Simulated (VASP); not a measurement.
Na, 8 atoms in the cell. The structure is cubic, space group Ia-3 (No. 206). Conventional cell: a = 8.676 Å, b = 8.676 Å, c = 8.676 Å, α = 90.00°, β = 90.00°, γ = 90.00°. Na (site symmetry 3) has 4 Na at 3.10 to 3.11 Å within 4.1 Å. 

- Program: VASP 6.6.1
- Task: single point
- Functional: PBE
- Potentials or basis: VASP PAW PBE potentials, release 64 (Na_pv)
- Cutoff: 520 eV
- k mesh: 4 × 4 × 4
- Occupations: gaussian, width 0.1 eV
- Spin: no spin polarisation
- Dipole correction: no
- Further INCAR settings: ALGO = Fast; EDIFF = 1e-06; NBANDS = 38

Potentials or basis: VASP PAW PBE potentials, release 64 (Na_pv).

The run is started by

```sh
$ cat potpaw_PBE.64/Na_pv/POTCAR > POTCAR
$ mpirun -np 1 vasp_std > vasp.out
```

Hardware: 1 thread of Intel(R) Xeon(R) 6975P-C (Granite Rapids) (shared host).

Question: Estimate the wall time of this run.

Answer: Run time: 53 s on 1 thread of Intel(R) Xeon(R) 6975P-C (Granite Rapids), on a shared host, peak memory 0.42 GiB. Counts: scf iterations 14, k points 8.
